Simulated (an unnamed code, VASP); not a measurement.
Mg3BiSb in VASP and in the unnamed code

```
CELL_PARAMETERS angstrom
5.33615 0.00000 0.00000
0.00000 5.33615 0.00000
0.00000 0.00000 5.33615
ATOMIC_POSITIONS crystal
Mg 0.00000 0.50000 0.50000
Mg 0.50000 0.00000 0.50000
Mg 0.50000 0.50000 0.00000
Sb 0.50000 0.50000 0.50000
Bi 0.00000 0.00000 0.00000
```

Alike in both runs: functional PBE; k mesh 8 × 8 × 8; occupations gaussian, width 0.1 eV; no spin polarisation.

The unnamed code relaxed the structure, and its values are those at the end. VASP's run is a single point on that final structure, the one shown.

|  | VASP | unnamed code |
| --- | --- | --- |
| version | VASP 6.6.1 | unnamed code |
| potentials or method | VASP PAW PBE potentials, release 64 (Mg, Sb, Bi_d) | scalar-relativistic, plane waves, PAW |
| plane-wave cutoff (eV) | 520 | 420 |
| valence electrons in the cell | 26 | 60 |

|  | VASP | unnamed code | unnamed code less VASP |
| --- | --- | --- | --- |
| gap on the k mesh at the Fermi level (eV) | none | none | - |
| pressure (GPa) | 0.0 | 0.0 | -0.04 |

A gap of «none» marks a metal or a gap that the smearing closes. VASP's potentials hold 26 valence electrons a cell and the unnamed code's 60, so a difference there can come from the potentials and not from the codes.

Neither program's run includes spin-orbit coupling.

How long it took:

|  | VASP | unnamed code |
| --- | --- | --- |
| wall time | not given | 21 s |
| run on | 1 core | 1 thread |
| processor | Intel Xeon Platinum 8259CL (Skylake/Cascade Lake) | Arm Neoverse V2 |
| launch command | `mpirun -np 1 vasp_std > vasp.out` | `dft run input.yaml --threads 1 --pin off --max-ram 2560MiB --backend cpu --events-out ev --progress --plain --runs-dir out` |

Each time is that of a single run on a host shared with other jobs, which can slow it. The unnamed code's time covers its whole relaxation, of 2 steps. The unnamed code was a development build.
